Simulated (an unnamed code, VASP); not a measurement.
## One calculation of Ba4Ge3S9Cl2, two programs

```
Ba Ge S Cl
1.0
     9.82000    0.00000    0.00000
    -4.91000    8.50437    0.00000
     0.00000    0.00000   12.05440
Ba Ge S Cl
8 6 18 4
Direct
  0.67087 0.92381 0.02503
  0.74706 0.67087 0.52503
  0.07619 0.74706 0.02503
  0.32913 0.07619 0.52503
  0.25294 0.32913 0.02503
  0.92381 0.25294 0.52503
  0.66667 0.33333 0.20788
  0.33333 0.66667 0.70788
  0.88640 0.33232 0.85745
  0.55409 0.88640 0.35745
  0.66768 0.55409 0.85745
  0.11360 0.66768 0.35745
  0.44591 0.11360 0.85745
  0.33232 0.44591 0.35745
  0.91734 0.33998 0.03745
  0.57736 0.91734 0.53745
  0.66002 0.57736 0.03745
  0.08266 0.66002 0.53745
  0.42264 0.08266 0.03745
  0.33998 0.42264 0.53745
  0.75339 0.07220 0.26817
  0.68119 0.75339 0.76817
  0.92780 0.68119 0.26817
  0.24661 0.92780 0.76817
  0.31881 0.24661 0.26817
  0.07220 0.31881 0.76817
  0.66537 0.11391 0.79382
  0.55146 0.66537 0.29382
  0.88609 0.55146 0.79382
  0.33463 0.88609 0.29382
  0.44854 0.33463 0.79382
  0.11391 0.44854 0.29382
  0.33333 0.66667 0.96777
  0.66667 0.33333 0.46777
  0.00000 0.00000 0.99187
  0.00000 0.00000 0.49187
```

Alike in both runs: functional PBE; k mesh 4 × 4 × 3; occupations fermi-dirac, width 0.02 eV; no spin polarisation.

The unnamed code relaxed the structure, and its values are those at the end. VASP's run is a single point on that final structure, the one shown.

|  | VASP | unnamed code |
| --- | --- | --- |
| version | VASP 6.6.1 | unnamed code |
| potentials or method | VASP PAW PBE potentials, release 64 (Ba_sv, Ge_d, S, Cl) | plane-wave PAW, scalar-relativistic |
| plane-wave cutoff (eV) | 520 | 420 |
| valence electrons in the cell | 300 | 300 |

|  | VASP | unnamed code | unnamed code less VASP |
| --- | --- | --- | --- |
| gap on the k mesh at the Fermi level (eV) | 2.53 | 2.50 | -0.026 |
| pressure (GPa) | 1.4 | 1.2 | -0.23 |
| rms of the force components (eV/Å) | 0.027 | 0.002 | -0.0248 |

The unnamed code's warnings: stress scf threshold loose.

Spin-orbit coupling is off throughout.

Cost of the runs:

|  | unnamed code | VASP |
| --- | --- | --- |
| wall time | 180 s | not given |
| run on | 4 threads | 1 MPI rank |
| processor | Intel Xeon Platinum 8488C (Sapphire Rapids) | Intel Xeon Platinum 8481C (Sapphire Rapids) |
| GPUs | none | 1 NVIDIA H100 GPU |
| launch command | `dft run input.yaml --threads 4 --pin off --max-ram 8192MiB --backend cpu --events-out ev --progress --plain --runs-dir out` | `mpirun -np 1 vasp_std > vasp.out` |

Each run was timed once on a shared host, so it is rough. The unnamed code's time covers its whole relaxation, of 5 steps. The unnamed code was a development build.
